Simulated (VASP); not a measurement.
A run of VASP 6.6.1:

Contents of INCAR:

```
PREC     = Accurate       # precision mode
ENCUT    = 520            # plane-wave cutoff, eV
EDIFF    = 1E-6           # SCF threshold, eV
ISMEAR   = 0              # smearing method
SIGMA    = 0.1            # smearing width, eV
LREAL    = Auto         
LASPH    = T              # aspherical terms in the spheres
NELM     = 80             # most SCF steps
ALGO     = Fast           # electronic algorithm
ISIF     = 2              # what is computed and relaxed
LWAVE    = F              # write WAVECAR
LCHARG   = F              # write CHGCAR
LDIPOL   = T            
IDIPOL   = 3            
DIPOL    = 0.5 0.5 0.320
GGA      = PE             # functional
IBRION   = 2              # ionic algorithm
NSW      = 36             # ionic steps
EDIFFG   = -0.025         # ionic threshold
KPAR     = 4
```

Contents of KPOINTS:

```
Automatic mesh
0
Gamma
  5 4 1
```

File POSCAR:

```
Al16O
1.0
    5.7135165838      0.0000000000      0.0000000000
    0.0000000000      8.0801326416      0.0000000000
    0.0000000000      0.0000000000     19.7432786844
Al O
16 1
Selective dynamics
Direct
    0.2500000000      0.2500000000      0.2026005946  F F F
    0.2500000000      0.7500000000      0.2026005946  F F F
    0.7500000000      0.2500000000      0.2026005946  F F F
    0.7500000000      0.7500000000      0.2026005946  F F F
    0.0000000000      0.0000000000      0.2749482107  F F F
    0.0000000000      0.5000000000      0.2749482107  F F F
    0.5000000000      0.0000000000      0.2749482107  F F F
    0.5000000000      0.5000000000      0.2749482107  F F F
    0.2500000000      0.2500000000      0.3495466410  F F F
    0.2500000000      0.7500000000      0.3495466410  F F F
    0.7500000000      0.2500000000      0.3495466410  F F F
    0.7500000000      0.7500000000      0.3495466410  F F F
    0.0000000000      0.0000000000      0.4175232906  F F F
    0.0000000000      0.5000000000      0.4175232906  F F F
    0.5000000000      0.0000000000      0.4175232906  F F F
    0.5000000000      0.5000000000      0.4175232906  F F F
    0.0000000000      0.1875000000      0.4604585559  F F T
```

Potentials or basis: VASP PAW PBE potentials, release 64 (Al, O).

Run with:

```sh
$ cat potpaw_PBE.64/Al/POTCAR potpaw_PBE.64/O/POTCAR > POTCAR
$ mpirun -np 4 vasp_std > vasp.out
```

Hardware: 4 MPI ranks on Oxide Virtual Turin-like Processor, with other jobs on the host.

**Question.** Estimate the wall time of this run.

**Answer.** It took 8 min on 4 MPI ranks on Oxide Virtual Turin-like Processor (shared host), peak memory 0.94 GiB a rank. Counts: scf iterations 66, k points 9, ion steps 4.
